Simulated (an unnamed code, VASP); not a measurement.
**Co in VASP and in the unnamed code**

INCAR

```
ALGO = Normal
EDIFF = 1E-6
ENCUT = 520
ISIF = 2
ISMEAR = -1
LASPH = True
LCHARG = True
LELF = True
LREAL = False
LVHAR = True
LWAVE = False
NBANDS = 16
NELM = 100
PREC = Accurate
SIGMA = 0.1
```

File KPOINTS:

```
k-points
0
Gamma
  25 25 13
```

Contents of POSCAR:

```
Co
1.0
    2.4311455359      0.0000000000      0.0000000000
   -1.2155727679      2.1054337944      0.0000000000
    0.0000000000      0.0000000000      3.9165584992
Co
2
Direct
    0.3333333333      0.6666666667      0.2500000000
    0.6666666667      0.3333333333      0.7500000000
```

Input for the unnamed code:

```yaml
crystal:
  lattice:
    - [2.4311455334, 0.0, 0.0]
    - [-1.2155727667, 2.1054337922, 0.0]
    - [0.0, 0.0, 3.916558484]
  atoms:
    - { symbol: Co, position: [0.3333333333, 0.6666666667, 0.25] }
    - { symbol: Co, position: [0.6666666667, 0.3333333333, 0.75] }
hamiltonian:
  xc: lda
  pseudopotentials:
    kind: paw
    paw:
      Co: "pseudopotentials/Co.paw"
basis:
  ecutwfc: 420
  fft_grid_basis: typed
kpoints:
  mp_grid: { grid: [25, 25, 13], shift: [0, 0, 0] }
magnetization:
  spin_polarized: false
scf:
  occupations: { method: fermi_dirac, width: 0.1 }
output:
  stress: true
```

Alike in both runs: task single point; functional LDA; k mesh 25 × 25 × 13; occupations fermi-dirac, width 0.1 eV; no spin polarisation.

|  | VASP | unnamed code |
| --- | --- | --- |
| version | VASP 6.6.1 | unnamed code |
| potentials or method | VASP PAW LDA potentials, release 64 (Co), cutoff 520 eV | plane waves (420 eV) with PAW, scalar-relativistic |
| valence electrons in the cell | 18 | 34 |

VASP gave:

* pressure (GPa): -11.8
* traceless stress, the component that is largest in VASP (GPa): -0.25

Q: Which values does the unnamed code return?

A: Pressure (GPa): -11.1; traceless stress, the component that is largest in VASP (GPa): -0.18.

LDA's correlation is that of Perdew and Zunger in VASP and of Perdew and Wang (1992) in the unnamed code. VASP's potentials hold 18 valence electrons a cell and the unnamed code's 34, so a difference there can come from the potentials and not from the codes.
